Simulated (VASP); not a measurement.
# HfHS2: single point with PBE+D3(BJ)

HfHS2, a slab with vacuum:

```
Hf S H
1.0
     3.51289    0.00000    0.00000
    -1.75645    3.04225    0.00000
     0.00000    0.00000   18.64000
Hf S H
1 2 1
Direct
  0.00000 0.00000 0.29882
  0.33333 0.66667 0.38305
  0.33333 0.66667 0.21459
  0.33333 0.00000 0.42502
```

```yaml
Program: VASP 6.6.1
Task: single point
Functional: PBE
Dispersion: D3(BJ)
Potentials_or_basis: VASP PAW PBE potentials, release 64 (Hf_pv, S, H)
Cutoff: 400 eV
k_mesh: 9 × 9 × 1
Occupations: gaussian, width 0.05 eV
Spin: collinear spin
Starting_moments: "[0.0, 0.0, 0.0, 1.0] μB"
Dipole_correction: yes
Further_INCAR_settings: ALGO = Normal; EDIFF = 1e-06; NBANDS = 24; NELMDL = -8
```

The largest force is 2.118 eV/Å and the net moment is 0.05 μB per cell. The site moments are Hf +0.02; S +0.00; H +0.00 μB, the valence electrons inside the program's atomic spheres are Hf 8.35; S 3.80, 3.72; H 0.54 and the dispersion energy per atom is -0.199 eV.

Forces in eV/Å, atoms in the order of the input:
```
Hf  -0.457 -0.232 -2.054
S    0.652  0.868  1.251
S   -0.090  0.067  0.845
H   -0.105 -0.702 -0.042
```

Levels at points of the mesh, in eV from the Fermi level:
Spin up:
```tsv
k point	band 10	band 11	band 12	band 13	band 14	band 15
(0.00, 0.00, 0.00)	-1.74	-1.65	1.09	1.38	2.44	2.87
```
Spin down:
| k point | band 7 | band 8 | band 9 | band 10 | band 11 | band 12 | band 13 | band 14 | band 15 | band 16 |
| --- | --- | --- | --- | --- | --- | --- | --- | --- | --- | --- |
| (0.00, 0.00, 0.00) | -4.31 | -3.21 | -2.52 | -1.73 | -1.64 | 1.10 | 1.39 | 2.45 | 2.88 | 3.07 |

Run time: 15 min on 1 thread of Oxide Virtual Turin-like Processor, on a shared host, peak memory 0.4 GiB.

Caveat: spin-orbit coupling is left out, which moves the levels of the heavy elements.
